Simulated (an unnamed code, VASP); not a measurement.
Two plane-wave programs on Al3GaN4

```xyz
8
Lattice="4.3352 0.0000 0.0000 0.0000 4.3352 0.0000 0.0000 0.0000 4.3352" Properties=species:S:1:pos:R:3 pbc="T T T"
Al    2.1676    2.1676    0.0000
Al    2.1676    0.0000    2.1676
Al    0.0000    2.1676    2.1676
Ga    0.0000    0.0000    0.0000
N     3.2274    3.2274    1.1078
N     3.2274    1.1078    3.2274
N     1.1078    3.2274    3.2274
N     1.1078    1.1078    1.1078
```

Change from the starting cell: equal strain along all axes, cell held, atoms relaxed: -1.5 %.

Alike in both runs: functional r2SCAN; k mesh 6 × 6 × 6; occupations gaussian, width 0.02 eV; no spin polarisation.

The unnamed code relaxed the structure, and its values are those at the end. VASP's run is a single point on that final structure, the one shown.

```csv
,VASP,unnamed code
version,VASP 6.6.1,unnamed code
potentials or method,"VASP PAW PBE potentials, release 64 (Al, Ga_d, N)","scalar-relativistic, plane waves, PAW"
plane-wave cutoff (eV),520,500
valence electrons in the cell,42,42
```

|  | VASP | unnamed code | unnamed code less VASP |
| --- | --- | --- | --- |
| gap on the k mesh at the Fermi level (eV) | 4.04 | 4.05 | +0.006 |
| least direct gap on the mesh (eV) | 4.04 | 4.05 | +0.006 |
| pressure (GPa) | 10.3 | 10.3 | -0.06 |
| rms of the force components (eV/Å) | 0.038 | 0.005 | -0.0329 |

VASP's potentials were made for PBE, not for r2SCAN. With one functional, cell and mesh, what is left measures potentials, basis and numerics. The unnamed code's warnings: stress scf threshold loose.

How long it took:

|  | unnamed code | VASP |
| --- | --- | --- |
| wall time | 9.6 s | not given |
| run on | 2 threads | 1 core |
| processor | Intel Xeon Platinum 8488C (Sapphire Rapids) | Intel Xeon Platinum 8259CL (Skylake/Cascade Lake) |
| launch command | `dft run input.yaml --threads 2 --pin off --max-ram 5120MiB --backend cpu --events-out ev --progress --plain --runs-dir out` | `mpirun -np 1 vasp_std > vasp.out` |

Each time is that of a single run on a host shared with other jobs, which can slow it. The unnamed code's time covers its whole relaxation, of 2 steps. The unnamed code was a development build. These times show the scale of the cost.
